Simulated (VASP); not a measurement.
Wanted: the native input for a VASP 6.6.1 run.

| Item | Value |
| --- | --- |
| Task | single point |
| Functional | PBE |
| Potentials or basis | VASP PAW PBE potentials, release 64 (Pb_d, Rh_pv, Mn_pv) |
| Cutoff | 500 eV |
| k mesh | 4 × 4 × 4 |
| Occupations | methfessel-paxton, width 0.0214 eV |
| Spin | no spin polarisation |
| Hubbard terms | Rh d U = 5.0 eV |
| Dipole correction | no |
| Further INCAR settings | ALGO = Normal; EDIFF = 1e-06; NBANDS = 42 |

The structure of Mn3RhPb lies in POSCAR:

```
Mn3RhPb
1.0
    4.4398360000      0.0000000000      0.0000000000
    0.0000000000      4.4398360000      0.0000000000
    0.0000000000      0.0000000000      4.4398360000
Pb Rh Mn
1 1 3
Direct
    0.0000000000      0.0000000000      0.0000000000
    0.5000000000      0.5000000000      0.5000000000
    0.0000000000      0.5000000000      0.5000000000
    0.5000000000      0.0000000000      0.5000000000
    0.5000000000      0.5000000000      0.0000000000
```

These files were run (other wordings do the same):

INCAR

```
ALGO     = Normal         # electronic algorithm
EDIFF    = 1E-6           # SCF threshold, eV
ENCUT    = 500            # plane-wave cutoff, eV
GGA      = PE             # functional
GGA_COMPAT= False        
ISIF     = 2              # what is computed and relaxed
ISMEAR   = 1              # smearing method
LASPH    = True           # aspherical terms in the spheres
LCHARG   = False          # write CHGCAR
LDAU     = True           # DFT+U
LDAUJ    = 0 0 0        
LDAUL    = -1 2 -1        # shell
LDAUPRINT= 1            
LDAUTYPE = 2            
LDAUU    = 0 5 0          # U, eV
LMAXMIX  = 4              # l up to which the mixer works
LREAL    = False          # projectors in reciprocal space
LWAVE    = False          # write WAVECAR
NBANDS   = 42             # bands
NELM     = 200            # most SCF steps
PREC     = Accurate       # precision mode
SIGMA    = 0.0214         # smearing width, eV
```

KPOINTS

```
k-points
0
Gamma
  4 4 4
```

Potentials or basis: VASP PAW PBE potentials, release 64 (Pb_d, Rh_pv, Mn_pv).

The run is started by

```bash
$ cat potpaw_PBE.64/Pb_d/POTCAR potpaw_PBE.64/Rh_pv/POTCAR potpaw_PBE.64/Mn_pv/POTCAR > POTCAR
$ mpirun -np 1 vasp_std > vasp.out
```

Results of the run:

The pressure is 1.5 GPa. The band gap on the k mesh is zero (bands 34 and 35 overlap by 1.08 eV).

Caveat: spin-orbit coupling is left out, which moves the levels of the heavy elements; the run has no spin polarisation; U without spin polarisation on a metal has little footing; the U is typed as a test and isn't derived for this compound.

Wall time 23 s on 1 thread of Intel(R) Xeon(R) Platinum 8375C CPU @ 2.90GHz (Ice Lake), on a shared host, peak memory 0.19 GiB.
